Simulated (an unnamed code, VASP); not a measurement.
Two plane-wave programs on Si

Contents of INCAR:

```
SYSTEM = Si
  ALGO = Normal
  EDIFF = 1E-7
  ENCUT = 520
  GGA = PE
  ISIF = 2
  ISMEAR = 0
  LASPH = .True.
  LCHARG = .False.
  LREAL = .False.
  LWAVE = .False.
  NBANDS = 16
  NELM = 60
  PREC = Accurate
  SIGMA = 0.05
```

File KPOINTS:

```
k-points
0
Gamma
  12 12 6
  0 0 0
```

File POSCAR:

```
Si
1.0
    4.1206579589      0.0000000000      0.0000000000
   -2.0603289794      3.1016755697      0.0000000000
    0.0000000000      0.0000000000      6.3646810974
Si
4
Direct
    0.3333333333      0.6666666667      0.0629320729
    0.6666666667      0.3333333333      0.5629320729
    0.3333333333      0.6666666667      0.4370679271
    0.6666666667      0.3333333333      0.9370679271
```

Input for the unnamed code:

```yaml
crystal:
  lattice:
    - [4.1206579589, 0.0, 0.0]
    - [-2.0603289794, 3.1016755697, 0.0]
    - [0.0, 0.0, 6.3646810974]
  atoms:
    - { symbol: Si, position: [0.3333333333, 0.6666666667, 0.0629320729] }
    - { symbol: Si, position: [0.6666666667, 0.3333333333, 0.5629320729] }
    - { symbol: Si, position: [0.3333333333, 0.6666666667, 0.4370679271] }
    - { symbol: Si, position: [0.6666666667, 0.3333333333, 0.9370679271] }
basis:
  ecutwfc: 420
kpoints:
  mp_grid: { grid: [12, 12, 6] }
hamiltonian:
  xc: pbe
  pseudopotentials: { kind: paw, paw: { folder: soft_1 } }
scf:
  occupations: { method: gaussian, width: 0.05 }
output:
  forces: true
  stress: true
  eigenvalues: true
  write_density: true
  write_potential: true
  elf: true
  volumetric_format: npy
```

Change from the starting cell: engineering shear strain xy +0.0000, strain +e along x and -e along y +0.0700.

Alike in both runs: task single point; functional PBE; k mesh 12 × 12 × 6; occupations gaussian, width 0.05 eV; no spin polarisation.

|  | VASP | unnamed code |
| --- | --- | --- |
| version | VASP 6.6.1 | unnamed code |
| potentials or method | VASP PAW PBE potentials, release 64 (Si) | scalar-relativistic, plane waves, PAW |
| plane-wave cutoff (eV) | 520 | 420 |
| valence electrons in the cell | 16 | 16 |

```tsv
	VASP	unnamed code	unnamed code less VASP
gap on the k mesh at the Fermi level (eV)	none	none	-
pressure (GPa)	1.5	1.6	+0.07
traceless stress, the component that is largest in VASP (GPa)	12.84	12.83	-0.008
rms of the force components (eV/Å)	0.825	0.829	+0.0037
```

Atom by atom the forces differ by 0.004 eV/Å (rms over components). A gap of «none» marks a metal or a gap that the smearing closes. With one functional, cell and mesh, what is left measures potentials, basis and numerics.

Run times:

- unnamed code: 12 s of wall time on 2 threads of an Arm Neoverse N1, started by `dft run input.yaml --threads 2 --pin off --max-ram 4096MiB --backend cpu --events-out ev --progress --plain --runs-dir out`.

Each time is that of a single run on a host shared with other jobs, which can slow it. A time includes anything else that the run computed. The unnamed code was a development build.
